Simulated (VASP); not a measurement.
Crystal: Ho2O.

```
Ho O
1.0
     3.86515    0.00000    0.00000
    -1.93258    3.34732    0.00000
     0.00000    0.00000   10.11108
Ho O
4 2
Direct
  0.00000 0.00000 0.38639
  0.00000 0.00000 0.88639
  0.33333 0.66667 0.77087
  0.66667 0.33333 0.27087
  0.00000 0.00000 0.10300
  0.00000 0.00000 0.60300
```

The cell was generated, and may not be a known phase.

| Item | Value |
| --- | --- |
| Program | VASP 6.6.1 |
| Task | relaxation of cell and atoms |
| Functional | PBE |
| Potentials or basis | VASP PAW PBE potentials, release 64 (Ho_3, O), 4f in core |
| Cutoff | 600 eV |
| k mesh | 5 × 5 × 2 |
| Occupations | gaussian, width 0.2 eV |
| Spin | no spin polarisation |

At the start: pressure 3.4 GPa; volume 21.80 Å³/atom.

**Question.** How do energy, volume and symmetry change on relaxing?

**Answer.** Over 15 steps the energy falls by 2179.4 meV/atom and the volume is 22.46 Å³/atom (+3.0 %); space group P6_3mc (No. 186, to 0.1 Å) before and after.

The path:
| step | energy change (eV) | largest force (eV/Å) | pressure (GPa) | volume (Å³) |
| --- | --- | --- | --- | --- |
| 1 | 0.0000 | 7.3518 | 3.44 | 130.82 |
| 2 | -6.4982 | 5.7157 | 6.69 | 139.09 |
| 3 | -6.2807 | 13.4660 | 15.13 | 142.23 |
| 4 | -6.7616 | 8.0714 | 9.18 | 140.41 |
| 5 | -9.8414 | 3.4106 | -1.52 | 151.24 |
| 6 | -10.7509 | 1.3128 | -6.81 | 160.42 |
| 7 | -10.7959 | 0.9894 | -7.67 | 162.59 |
| 8 | -11.4011 | 0.9898 | -6.39 | 154.28 |
| 9 | -12.5370 | 1.0742 | 2.16 | 130.73 |
| 10 | -12.5513 | 1.1466 | 5.61 | 125.60 |
| 11 | -12.8501 | 0.5333 | 5.59 | 125.05 |
| 12 | -12.8654 | 0.3452 | 6.98 | 124.46 |
| 13 | -13.0742 | 0.0927 | 0.04 | 134.46 |
| 14 | -13.0741 | 0.0886 | -0.22 | 134.69 |
| 15 | -13.0765 | 0.0619 | -0.17 | 134.79 |

Final structure:
```xyz
6
Lattice="3.7837 0.0000 0.0000 -1.8918 3.2768 0.0000 0.0000 0.0000 10.8715" Properties=species:S:1:pos:R:3 pbc="T T T"
Ho    0.0000    0.0000    4.6227
Ho    0.0000    0.0000   10.0584
Ho    0.0000    2.1845    7.3065
Ho    1.8918    1.0923    1.8707
O     0.0000    0.0000    1.7719
O     3.7837    0.0000    7.2076
```

Caveat: the k points lie up to 0.38 Å⁻¹ apart in the final cell, too coarse for converged energies and pressures of a metal; the run has no spin polarisation; the relaxation stopped at a loose force limit of 0.08 eV/Å, so its end isn't a converged minimum.

Cost: the PBE cell relaxation behind this (6 atoms in its input) took 11 min on one MPI rank of Intel Xeon 6975P-C (Granite Rapids). Command: `mpirun -np 1 vasp_std > vasp.out`. The host was shared with other jobs, which can slow a run.
